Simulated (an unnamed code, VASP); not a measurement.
## Si15SnC15 in VASP and in the unnamed code

```
CELL_PARAMETERS angstrom
6.18792 0.00000 0.00000
-3.09396 5.35890 0.00000
0.00000 0.00000 10.12878
ATOMIC_POSITIONS crystal
Si 0.32526 0.16391 0.94059
Si 0.98428 0.99006 0.69138
Si 0.00152 0.00256 0.18653
Si 0.32526 0.66360 0.94058
Si 0.14956 0.82593 0.44207
Si 0.98429 0.49648 0.69138
Si 0.00154 0.50127 0.18653
Si 0.82498 0.16362 0.93863
Si 0.70889 0.28609 0.42154
Si 0.48364 0.99296 0.69040
Si 0.49610 0.99920 0.18647
Si 0.82593 0.66408 0.93927
Si 0.70883 0.92495 0.42152
Si 0.48242 0.49233 0.70638
Si 0.50409 0.50317 0.18386
Sn 0.24184 0.37209 0.45212
C 0.31812 0.15920 0.75260
C 0.17478 0.33852 0.23125
C 0.99252 0.99766 0.99758
C 0.31814 0.66119 0.75261
C 0.16202 0.83218 0.25089
C 0.98987 0.51070 0.50797
C 0.99255 0.49715 0.99761
C 0.81991 0.16110 0.74838
C 0.66831 0.33404 0.24324
C 0.47290 0.98761 0.50548
C 0.49194 0.99710 0.99902
C 0.81433 0.65828 0.75159
C 0.66828 0.83652 0.24323
C 0.98982 0.98144 0.50799
C 0.49634 0.49928 0.99717
```

Alike in both runs: functional PBE; k mesh 1 × 1 × 1; occupations fermi-dirac, width 0.01 eV; no spin polarisation.

The unnamed code relaxed the structure, and its values are those at the end. VASP's run is a single point on that final structure, the one shown.

|  | VASP | unnamed code |
| --- | --- | --- |
| version | VASP 6.6.1 | unnamed code |
| potentials or method | VASP PAW PBE potentials, release 64 (Si, Sn_d, C), cutoff 520 eV | plane-wave PAW DFT |
| valence electrons in the cell | 134 | 134 |

```csv
,VASP,unnamed code,unnamed code less VASP
rms of the force components (eV/Å),0.006,0.003,-0.0023
```

How long it took:

|  | VASP | unnamed code |
| --- | --- | --- |
| wall time | not given | 23 s |
| run on | 1 core | 2 threads |
| processor | Intel Xeon 8259CL | AMD EPYC 7R13 (Zen 3) |
| GPUs | none | 1 NVIDIA H100 GPU |
| launch command | `mpirun -np 1 vasp_gam > vasp.out` | not recorded |

Each run was timed once on a shared host, so it is rough. The unnamed code's time covers its whole relaxation, of 23 steps. The unnamed code was a development build.
